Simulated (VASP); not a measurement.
Input of a VASP 6.6.1 run:

File INCAR:

```
  ALGO = Normal
  EDIFF = 1E-6
  ENCUT = 500
  GGA = PE
  GGA_COMPAT = False
  ISIF = 2
  ISMEAR = 0
  LASPH = True
  LCHARG = False
  LREAL = False
  LWAVE = False
  NBANDS = 36
  NELM = 120
  PREC = Accurate
  SIGMA = 0.2
```

The input KPOINTS:

```
k-points
0
Gamma
  3 3 4
```

The input POSCAR:

```
SiGe3Pt
1.0
    5.2644820487      0.0000000000      0.0000000000
    0.0000000000      5.2644820487      0.0000000000
    0.0000000000      0.0000000000      4.5214554299
Si Ge Pt
1 3 1
Direct
    0.0000000000      0.0000000000      0.5000000000
    0.0000000000      0.5000000000      0.0000000000
    0.5000000000      0.0000000000      0.0000000000
    0.5000000000      0.5000000000      0.0000000000
    0.0000000000      0.0000000000      0.0000000000
```

Potentials or basis: VASP PAW PBE potentials, release 64 (Si, Ge_d, Pt).

Launch:

```bash
$ cat potpaw_PBE.64/Si/POTCAR potpaw_PBE.64/Ge_d/POTCAR potpaw_PBE.64/Pt/POTCAR > POTCAR
$ mpirun -np 1 vasp_std > vasp.out
```

What does it give for the pressure?

0.0 GPa.

Estimate the band gap on the k mesh.

zero (bands 28 and 29 overlap by 0.65 eV).

Stress tensor (GPa, compression positive):
```
-0.09  0.00  0.00
 0.00 -0.09  0.00
 0.00  0.00  0.12
```

Caveat: the k points lie up to 0.40 Å⁻¹ apart, too coarse for converged energies and pressures of a metal; spin-orbit coupling is left out, which moves the levels of the heavy elements.

Cost: the PBE single point behind this (5 atoms in its input) took 32 s on one MPI rank of Intel Xeon 8481C. The host was shared with other jobs, which can slow a run.
